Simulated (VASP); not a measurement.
Fe, 1 atom in the cell. The structure is cubic, space group Fm-3m (No. 225). Conventional cell: a = 3.506 Å, b = 3.506 Å, c = 3.506 Å, α = 90.00°, β = 90.00°, γ = 90.00°. Within 3.3 Å of Fe (site symmetry m-3m) lie 12 Fe at 2.48 Å.  This cell differs from its parent crystal: volume scaled by 1.02.

```yaml
Program: VASP 6.6.1
Task: single point
Functional: PBE
Potentials_or_basis: VASP PAW PBE potentials, release 64 (Fe)
Cutoff: 520 eV
k_mesh: 18 × 18 × 18
Occupations: fermi-dirac, width 0.05 eV
Spin: collinear spin, ferromagnetic start
Starting_moments: "[3.0] μB"
Dipole_correction: no
Further_INCAR_settings: ALGO = Normal; EDIFF = 1e-07; NBANDS = 14
```

Potentials or basis: VASP PAW PBE potentials, release 64 (Fe).

Command:

```sh
$ cat potpaw_PBE.64/Fe/POTCAR > POTCAR
$ mpirun -np 1 vasp_std > vasp.out
```

Hardware: 1 thread of Intel(R) Xeon(R) Platinum 8124M CPU @ 3.00GHz (Skylake/Cascade Lake) (shared host).

Q: How long does it take, and how much memory?

A: It took 46 s on 1 thread of Intel(R) Xeon(R) Platinum 8124M CPU @ 3.00GHz (Skylake/Cascade Lake), on a shared host, peak memory 0.16 GiB. Counts: scf iterations 16, k points 195.
